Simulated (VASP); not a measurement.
# ZnO (P6_3mc) in VASP: a series of runs

The runs below take ZnO through single point, with PBE.

Everything below comes from runs of VASP 6.6.1. Logs are shortened: lines on timing, memory, paths and dates and some standing lists are left out, and cuts for length are marked.

## (1) The cell of the first run

The structure is hexagonal, space group P6_3mc (No. 186). Conventional cell: a = 3.249 Å, b = 3.249 Å, c = 5.206 Å, α = 90.00°, β = 90.00°, γ = 120.00°. Within 2.6 Å of Zn (site symmetry 3m) lie 4 O at 1.97 to 1.98 Å. O (site symmetry 3m) has 4 Zn at 1.97 to 1.98 Å within 2.6 Å.

## (2) Single point, PBE

INCAR reads:

```
SYSTEM = ZnO
PREC = Accurate
ENCUT = 600
EDIFF = 1E-6
ISMEAR = 0
SIGMA = 0.01
LREAL = .FALSE.
LASPH = .TRUE.
NELM = 120
ALGO = Normal
ISIF = 2
LWAVE = .FALSE.
LCHARG = .FALSE.
GGA = PE
NBANDS = 26
GGA_COMPAT = .FALSE.
```

KPOINTS reads:

```
Automatic mesh
0
G
  3 3 2
  0 0 0
```

POSCAR reads:

```
ZnO
1.0
    3.2493100000      0.0000000000      0.0000000000
   -1.6246550000      2.8139850048      0.0000000000
    0.0000000000      0.0000000000      5.2057100000
Zn O
2 2
Direct
    0.3333333333      0.6666666667      0.5000000000
    0.6666666667      0.3333333333      0.0000000000
    0.6666666667      0.3333333333      0.3790100000
    0.3333333333      0.6666666667      0.8790100000
```

Potentials or basis: VASP PAW PBE potentials, release 64 (Zn, O).

The run is started by

```console
$ cat potpaw_PBE.64/Zn/POTCAR potpaw_PBE.64/O/POTCAR > POTCAR
$ mpirun -np 1 vasp_std > vasp.out
```

OUTCAR:

```text
SYSTEM = ZnO
   PREC = Accurate
   ENCUT = 600
   EDIFF = 1E-6
   ISMEAR = 0
   LREAL = .FALSE.
   LASPH = .TRUE.
   NELM = 120
   ISIF = 2
   GGA = PE

 ion  position               nearest neighbor table
   1  0.333  0.667  0.500-   4 1.97   3 1.98   3 1.98   3 1.98
   2  0.667  0.333  0.000-   3 1.97   4 1.98   4 1.98   4 1.98
   3  0.667  0.333  0.379-   2 1.97   1 1.98   1 1.98   1 1.98
   4  0.333  0.667  0.879-   1 1.97   2 1.98   2 1.98   2 1.98

  LATTYP: Found a hexagonal cell.
 ALAT       =     3.2493100000
 C/A-ratio  =     1.6020970606

  Lattice vectors:

 A1 = (   3.2493100000,   0.0000000000,   0.0000000000)
 A2 = (  -1.6246550000,   2.8139850048,   0.0000000000)
 A3 = (   0.0000000000,   0.0000000000,   5.2057100000)

Analysis of symmetry for initial positions (statically):
=====================================================================
 Subroutine PRICEL returns:
 Original cell was already a primitive cell.

 Routine SETGRP: Setting up the symmetry group for a
 hexagonal supercell.

 Subroutine GETGRP returns: Found 12 space group operations
 (whereof  6 operations were pure point group operations)
 out of a pool of 24 trial point group operations.

The static configuration has the point symmetry C_3v.
 The point group associated with its full space group is C_6v.

Analysis of symmetry for dynamics (positions and initial velocities):
=====================================================================
 Subroutine PRICEL returns:
 Original cell was already a primitive cell.

 Routine SETGRP: Setting up the symmetry group for a
 hexagonal supercell.

 Subroutine GETGRP returns: Found 12 space group operations
 (whereof  6 operations were pure point group operations)
 out of a pool of 24 trial point group operations.

The dynamic configuration has the point symmetry C_3v.
 The point group associated with its full space group is C_6v.

 Subroutine INISYM returns: Found 12 space group operations
 (whereof  6 operations are pure point group operations),
 and found     1 'primitive' translations

----------------------------------------------------------------------------------------

                                     Primitive cell

  volume of cell :      47.5985

  direct lattice vectors                    reciprocal lattice vectors
     3.249310000  0.000000000  0.000000000     0.307757647  0.177683960  0.000000000
    -1.624655000  2.813985005  0.000000000     0.000000000  0.355367921  0.000000000
     0.000000000  0.000000000  5.205710000     0.000000000  0.000000000  0.192096755

  length of vectors
     3.249310000  3.249310000  5.205710000     0.355367921  0.355367921  0.192096755

  position of ions in fractional coordinates (direct lattice)
     0.333333333  0.666666667  0.500000000
     0.666666667  0.333333333  0.000000000
     0.666666667  0.333333333  0.379010000
     0.333333333  0.666666667  0.879010000

  ion indices of the primitive-cell ions
   primitive index   ion index
                 1           1
                 2           2
                 3           3
                 4           4

----------------------------------------------------------------------------------------

 KPOINTS: Automatic mesh

Automatic generation of k-mesh.
 Grid dimensions read from file:
 generate k-points for:    3    3    2

 Generating k-lattice:

  Cartesian coordinates                     Fractional coordinates (reciprocal lattice)
     0.102585882  0.059227987  0.000000000     0.333333333  0.000000000  0.000000000
     0.000000000  0.118455974  0.000000000     0.000000000  0.333333333  0.000000000
     0.000000000  0.000000000  0.096048378     0.000000000  0.000000000  0.500000000

  Length of vectors
     0.118455974  0.118455974  0.096048378

  Shift w.r.t. Gamma in fractional coordinates (k-lattice)
     0.000000000  0.000000000  0.000000000

 Subroutine IBZKPT returns following result:
 ===========================================

 Found      6 irreducible k-points:

 Following reciprocal coordinates:
            Coordinates               Weight
  0.000000  0.000000  0.000000      1.000000
  0.333333  0.000000  0.000000      6.000000
  0.333333  0.333333  0.000000      2.000000
  0.000000  0.000000  0.500000      1.000000
  0.333333  0.000000  0.500000      6.000000
  0.333333  0.333333  0.500000      2.000000
   k-points           NKPTS =      6   k-points in BZ     NKDIM =      6   number of bands    NBANDS=     26
   number of dos      NEDOS =    301   number of ions     NIONS =      4
   total plane-waves  NPLWV =  32928
   dimension x,y,z NGX =    28 NGY =   28 NGZ =   42
   dimension x,y,z NGXF=    56 NGYF=   56 NGZF=   84
   ions per type =               2   2
   NGX,Y,Z   is equivalent  to a cutoff of  14.33, 14.33, 13.41 a.u.
   NGXF,Y,Z  is equivalent  to a cutoff of  28.65, 28.65, 26.83 a.u.
 SYSTEM =  ZnO
   PREC   = accura    normal or accurate (medium, high low for compatibility)
   ISTART =      0    job   : 0-new  1-cont  2-samecut
   ICHARG =      2    charge: 1-file 2-atom 10-const
   ISPIN  =      1    spin polarized calculation?
   LNONCOLLINEAR =      F non collinear calculations
   LSORBIT =      F    spin-orbit coupling
   LASPH  =      T    aspherical Exc in radial PAW
   ENCUT  =  600.0 eV  44.10 Ry    6.64 a.u.   6.49  6.49 10.40*2*pi/ulx,y,z
   NELM   =    120;   NELMIN=  2; NELMDL= -5     # of ELM steps
   EDIFF  = 0.1E-05   stopping-criterion for ELM
   LREAL  =      F    real-space projection
   EDIFFG = 0.1E-04   stopping-criterion for IOM
   NSW    =      0    number of steps for IOM
   IBRION =     -1    ionic relax: 0-MD 1-quasi-New 2-CG
   NFREE  =      0    steps in history (QN), initial steepest desc. (CG)
   ISIF   =      2    stress and relaxation
   ISYM   =      2    0-nonsym 1-usesym 2-fastsym
   POTIM  = 0.5000    time-step for ionic-motion
   TEBEG  =    0.0;   TEEND  =   0.0 temperature during run
   PSTRESS=    0.0 pullay stress
   NELECT =      36.0000    total number of electrons
   NUPDOWN=      -1.0000    fix difference up-down
   EMIN   =  10.00;   EMAX   =-10.00  energy-range for DOS
   EFERMI =   0.00;   METHOD = LEGACY
   ISMEAR =     0;   SIGMA  =   0.01  broadening in eV -4-tet -1-fermi 0-gaus
   EFERMI_NEDOS =   21; number of points for ismear=-14 and -15
   IALGO  =     38    algorithm
   IMIX   =      4    mixing-type and parameters
     AMIX     =   0.40;   BMIX     =  1.00
     AMIX_MAG =   1.60;   BMIX_MAG =  1.00
  volume/ion in A,a.u.               =      11.90        80.30
  Fermi-wavevector in a.u.,A,eV,Ry     =   1.491574  2.818665 30.270132  2.224792
  Thomas-Fermi vector in A             =   2.604211
   LORBIT       =      0    0 simple, 1 ext, 2 COOP (PROOUT), +10 PAW based schemes
   GGA     = PE    functional components
   LHFCALC =     F    Hartree Fock is set to
   AEXX    =    0.0000 exact exchange contribution
   IVDW    =     0    specifies the selected vdW correction
   LEPSILON=     F    determine dielectric tensor
   LRPA    =     F    only Hartree local field effects (RPA)
 non-spin polarized calculation
 Gauss-broadening in eV      SIGMA  =   0.01
  energy-cutoff  :      600.00
  volume of cell :       47.60
 maximum number of plane-waves:      1616
 NGX is ok and might be reduce to    28

 number of electron      36.0000008 magnetization

 Free energy of the ion-electron system (eV)
  ---------------------------------------------------
  ext. energy  EPLUGINS =         0.00000000
  ---------------------------------------------------
  free energy    TOTEN  =       -17.70351997 eV

  energy without entropy =      -17.70351997  energy(sigma->0) =      -17.70351997

 E-fermi :   1.3361     XC(G=0): -10.8955

 val. band max:        1.2515552168   @ k =   0.0000   0.0000   0.0000
 cond. band min:       2.0148437221   @ k =   0.0000   0.0000   0.0000
 fundamental gap:      0.7632885053
 Fermi energy:         1.3361381991

 k-point     1 :       0.0000    0.0000    0.0000
  band No.  band energies     occupation
      1     -16.8343      2.00000
      2     -16.0985      2.00000
      3      -4.4636      2.00000
      4      -4.4636      2.00000
      5      -4.4277      2.00000
      6      -4.3957      2.00000
[... 18 lines left out ...]
     25      15.3398      0.00000
     26      15.3398      0.00000

 k-point     2 :       0.3333    0.0000    0.0000
  band No.  band energies     occupation
      1     -16.3577      2.00000
      2     -15.9358      2.00000
      3      -4.7700      2.00000
      4      -4.4136      2.00000
      5      -4.2555      2.00000
      6      -4.0638      2.00000
[... 18 lines left out ...]
     25      14.6024      0.00000
     26      15.2919      0.00000

 k-point     3 :       0.3333    0.3333    0.0000
  band No.  band energies     occupation
      1     -15.9817      2.00000
      2     -15.9817      2.00000
      3      -4.5124      2.00000
      4      -4.1238      2.00000
      5      -4.1238      2.00000
      6      -3.7408      2.00000
[... 18 lines left out ...]
     25      14.3643      0.00000
     26      14.9466      0.00000

 k-point     4 :       0.0000    0.0000    0.5000
  band No.  band energies     occupation
      1     -16.4765      2.00000
      2     -16.4765      2.00000
      3      -4.6897      2.00000
      4      -4.6897      2.00000
      5      -4.3917      2.00000
      6      -4.3917      2.00000
[... 18 lines left out ...]
     25      14.3479      0.00000
     26      14.3479      0.00000

 k-point     5 :       0.3333    0.0000    0.5000
  band No.  band energies     occupation
      1     -16.1423      2.00000
      2     -16.1423      2.00000
      3      -4.8694      2.00000
      4      -4.8694      2.00000
      5      -4.0937      2.00000
      6      -4.0937      2.00000
[... 18 lines left out ...]
     25      14.8363      0.00000
     26      14.8363      0.00000

 k-point     6 :       0.3333    0.3333    0.5000
  band No.  band energies     occupation
      1     -15.9704      2.00000
      2     -15.9704      2.00000
      3      -4.5084      2.00000
      4      -4.5084      2.00000
      5      -4.2564      2.00000
      6      -4.2564      2.00000
[... 18 lines left out ...]
     25      16.9654      0.00000
     26      16.9659      0.00000

------------------------ aborting loop because EDIFF is reached ----------------------------------------

  FORCE on cell =-STRESS in cart. coord.  units (eV):
  Direction    XX          YY          ZZ          XY          YZ          ZX
  --------------------------------------------------------------------------------------
  -------------------------------------------------------------------------------------
  Total        1.7375798      1.7375798      1.8953159      0.0000000      0.0000000     -0.0000000
  in kB       58.4874166     58.4874166     63.7968585      0.0000000      0.0000000     -0.0000000
  external PRESSURE =      60.2572306 kB  Pullay stress =       0.0000000 kB

 VOLUME and BASIS-vectors are now :
 -----------------------------------------------------------------------------
  energy-cutoff  :      600.00
  volume of cell :       47.60
      direct lattice vectors                 reciprocal lattice vectors
     3.249310000  0.000000000  0.000000000     0.307757647  0.177683960  0.000000000
    -1.624655000  2.813985005  0.000000000     0.000000000  0.355367921  0.000000000
     0.000000000  0.000000000  5.205710000     0.000000000  0.000000000  0.192096755

 POSITION                                       TOTAL-FORCE (eV/Angst)
 -----------------------------------------------------------------------------------
     -0.00000      1.87599      2.60285         0.000000     -0.000000     -0.055857
      1.62466      0.93800      0.00000        -0.000000      0.000000     -0.055857
      1.62466      0.93800      1.97302        -0.000000     -0.000000      0.055857
     -0.00000      1.87599      4.57587        -0.000000      0.000000      0.055857
 -----------------------------------------------------------------------------------
    total drift:                                0.000000      0.000000     -0.001354

  FREE ENERGIE OF THE ION-ELECTRON SYSTEM (eV)
  ---------------------------------------------------
  free  energy   TOTEN  =       -17.7035199654 eV

  energy  without entropy=      -17.7035199654  energy(sigma->0) =      -17.70351997
```

Wall time 12 s (1 thread of Intel Xeon Platinum 8375C at 2.90GHz (Ice Lake), shared host); peak memory 0.17 GiB.

What came out:

```
Free energy            : -17.7035 eV
Pressure               : 6.0 GPa
Largest force          : 0.056 eV/Å
Band gap on the k mesh : 0.76 eV
```

Forces in eV/Å, atoms in the order of the input:
```
Zn   0.000  0.000 -0.056
Zn   0.000  0.000 -0.056
O    0.000  0.000  0.056
O    0.000  0.000  0.056
```

Caveat: the k points lie up to 0.74 Å⁻¹ apart; semilocal functionals underestimate gaps, and a narrow one can read as zero. PBE gaps usually lie below the measured ones, often by a third to a half.

## (3) Single point, PBE

INCAR reads:

```
ALGO = Normal
EDIFF = 1E-6
ENCUT = 600
GGA = PE
GGA_COMPAT = False
ISIF = 2
ISMEAR = 0
LASPH = True
LCHARG = False
LREAL = False
LWAVE = False
NBANDS = 26
NELM = 120
PREC = Accurate
SIGMA = 0.01
```

KPOINTS reads:

```
k-points
0
Gamma
  4 4 2
```

POSCAR is that of step 2.

Potentials or basis: VASP PAW PBE potentials, release 64 (Zn, O).

The run is started by

```console
$ cat potpaw_PBE.64/Zn/POTCAR potpaw_PBE.64/O/POTCAR > POTCAR
$ mpirun -np 1 vasp_std > vasp.out
```

It took 16 s on 1 thread of Intel Xeon Platinum 8375C at 2.90GHz (Ice Lake), shared host; peak memory 0.17 GiB.

Results (log left out):

```
Free energy            : -17.7973 eV
Pressure               : 5.8 GPa
Largest force          : 0.071 eV/Å
Band gap on the k mesh : 0.78 eV
```

Forces on the atoms (eV/Å):
```
Zn   0.000  0.000 -0.071
Zn   0.000  0.000 -0.071
O    0.000  0.000  0.071
O    0.000  0.000  0.071
```

Stress tensor (GPa, compression positive):
```
5.33 0.00 0.00
0.00 5.33 0.00
0.00 0.00 6.72
```

Levels at points of the mesh, in eV from the valence-band top:
```
           k point  band 16  band 17  band 18  band 19  band 20  band 21
(0.00, 0.00, 0.00)    -0.07     0.00     0.00     0.78     5.20     8.26
(0.50, 0.00, 0.00)    -2.28    -1.28    -0.83     5.77     6.86     7.62
(0.00, 0.00, 0.50)    -0.40    -0.40    -0.40     3.46     3.46    10.11
(0.50, 0.00, 0.50)    -1.51    -1.35    -1.35     5.71     5.71     8.42
```

Caveat: the k points lie up to 0.60 Å⁻¹ apart; semilocal functionals underestimate gaps, and a narrow one can read as zero. A hybrid or GW would open this gap; PBE tends to underestimate it.
